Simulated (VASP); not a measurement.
Here is a VASP 6.6.1 calculation.

The input INCAR:

```
SYSTEM = ZrC
  PREC = Accurate
  ENCUT = 600
  EDIFF = 1E-8
  ISMEAR = -1
  SIGMA = 0.05
  LREAL = .False.
  LASPH = .True.
  NELM = 80
  ALGO = Normal
  ISIF = 3
  LWAVE = .False.
  LCHARG = .False.
  GGA = PS
  NBANDS = 24
  IBRION = 6
  NFREE = 2
  POTIM = 0.015
  NSW = 1
  LUSENCCL = .False.
```

KPOINTS

```
regular mesh
0
Gamma
  8 8 4
  0 0 0
```

The input POSCAR:

```
ZrC
1.0
    3.3914762718      0.0000000000      0.0000000000
   -1.6957381359      2.9371046077      0.0000000000
    0.0000000000      0.0000000000      5.2900530000
Zr C
2 2
Direct
    0.6666666667      0.3333333333      0.7500000000
    0.3333333333      0.6666666667      0.2500000000
    0.0000000000      0.0000000000      0.5000000000
    0.0000000000      0.0000000000      0.0000000000
```

Potentials or basis: VASP PAW PBE potentials, release 64 (Zr_sv, C).

Launch:

```bash
$ cat potpaw_PBE.64/Zr_sv/POTCAR potpaw_PBE.64/C/POTCAR > POTCAR
$ mpirun -np 1 vasp_std > vasp.out
```

Q: Estimate the Voigt bulk modulus.

A: 202 GPa.

Q: Predict the highest phonon frequency at Γ, LO-TO splitting left out.

A: 595 cm⁻¹.

Elastic tensor in Voigt notation (GPa, in the Cartesian axes of the cell as first typed):
```
363 119 127   0   0   0
119 363 127   0   0   0
127 127 344   0   0   0
  0   0   0 154   0   0
  0   0   0   0 154   0
  0   0   0   0   0 122
```

On the elastic constants: the pressures along x, y and z are −8.6, −8.6 and −5.5 GPa, from the first "in kB" line of OUTCAR. With IBRION = 6, VASP's tables follow a convention in which the nine constants of the upper-left block (C11, C12, …, C33) lack the cell's pressure, while stability, moduli and sound speeds follow from the slopes of stress against strain, which include it. So each of those nine had the mean of the pressures along its two axes added, and the others, such as C44, are unchanged. For a stress that isn't hydrostatic this is approximate, and the constants may still be off by about 3.1 GPa. That makes C11 363 GPa in place of 371, and the Voigt bulk modulus 202 GPa in place of 209.

Caveat: the cell is under stress, which shifts elastic constants; the PAW data sets were made with another functional, which shifts forces and pressure a little.

Timing: the PBEsol elastic-constant run behind this (4 atoms in its input) took 28 min (wall time) on one NVIDIA H100 GPU, with one MPI rank of AMD EPYC 7R13 (Zen 3). The host and GPU were shared with other jobs, which can slow a run.
